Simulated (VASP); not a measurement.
SiGeS4, 6 atoms in the cell. The structure is orthorhombic, space group Cmmm (No. 65). Conventional cell: a = 8.020 Å, b = 8.168 Å, c = 3.387 Å, α = 90.00°, β = 90.00°, γ = 90.00°. Within 3.0 Å of Si (site symmetry mmm) lie 6 S at 2.25 to 2.44 Å. Ge (site symmetry mmm) has 6 S at 2.31 to 2.60 Å within 3.0 Å. Within 3.0 Å of S (site symmetry m2m) lie 2 Si at 2.25 Å and 1 Ge at 2.60 Å and 1 S at 2.98 Å. Within 3.0 Å of S (site symmetry 2mm) lie 2 Ge at 2.31 Å and 1 Si at 2.44 Å. 

```yaml
Program: VASP 6.6.1
Task: single point
Functional: r2SCAN
Dispersion: rVV10
Potentials_or_basis: VASP PAW PBE potentials, release 64 (Si, Ge_d, S)
Cutoff: 550 eV
k_mesh: 6 × 6 × 8
Occupations: fermi-dirac, width 0.03 eV
Spin: no spin polarisation
Dipole_correction: no
Further_INCAR_settings: ALGO = Normal; EDIFF = 1e-06; NBANDS = 30
```

Potentials or basis: VASP PAW PBE potentials, release 64 (Si, Ge_d, S).

The run is started by

```sh
$ cat potpaw_PBE.64/Si/POTCAR potpaw_PBE.64/Ge_d/POTCAR potpaw_PBE.64/S/POTCAR > POTCAR
$ cp INCAR.step1 INCAR
$ mpirun -np 1 vasp_std > vasp.out
$ cp INCAR.step2 INCAR
$ mpirun -np 1 vasp_std > vasp.out
```

Hardware: 1 thread of Intel Xeon 8259CL (shared host).

Problem. How long does it take, and how much memory?

Solution. Run time: 25 min on 1 thread of Intel Xeon 8259CL, on a shared host, peak memory 0.64 GiB. Counts: k points 65.
